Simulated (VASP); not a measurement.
A run of VASP 6.6.1 is set up as follows.

INCAR

```
SYSTEM = InP
PREC = Accurate ; ENCUT = 500
EDIFF = 1E-7 ; ISMEAR = 0
SIGMA = 0.01 ; LREAL = .FALSE.
LASPH = .TRUE. ; NELM = 120
ALGO = Normal ; ISIF = 3
LWAVE = .FALSE. ; LCHARG = .FALSE.
GGA = CA ; IBRION = 2
NSW = 80 ; EDIFFG = -0.001
GGA_COMPAT = .FALSE. ; NELMIN = 4
```

File KPOINTS:

```
Automatic mesh
0
G
  10 10 10
  0 0 0
```

File POSCAR:

```
InP
1.0
    0.0000000000      2.9135471588      2.9135471588
    2.9135471588      0.0000000000      2.9135471588
    2.9135471588      2.9135471588      0.0000000000
In P
1 1
Direct
    0.0000000000      0.0000000000      0.0000000000
    0.7500000000      0.7500000000      0.7500000000
```

Potentials or basis: VASP PAW LDA potentials, release 64 (In_d, P).

Run with:

```bash
$ cat potpaw_LDA.64/In_d/POTCAR potpaw_LDA.64/P/POTCAR > POTCAR
$ mpirun -np 1 vasp_std > vasp.out
```

(1) Estimate the band gap on the k mesh.

(2) Predict the space group after relaxing (to 0.1 Å).

## Answers

(1) 0.60 eV.

(2) F-43m (No. 216).

Caveat: semilocal functionals underestimate gaps, and a narrow one can read as zero; spin-orbit coupling is left out, which moves the levels of the heavy elements.

The LDA cell relaxation behind this (2 atoms in its input) took 1.7 min of wall time on one MPI rank of Intel Xeon 8481C. The host was shared with other jobs.
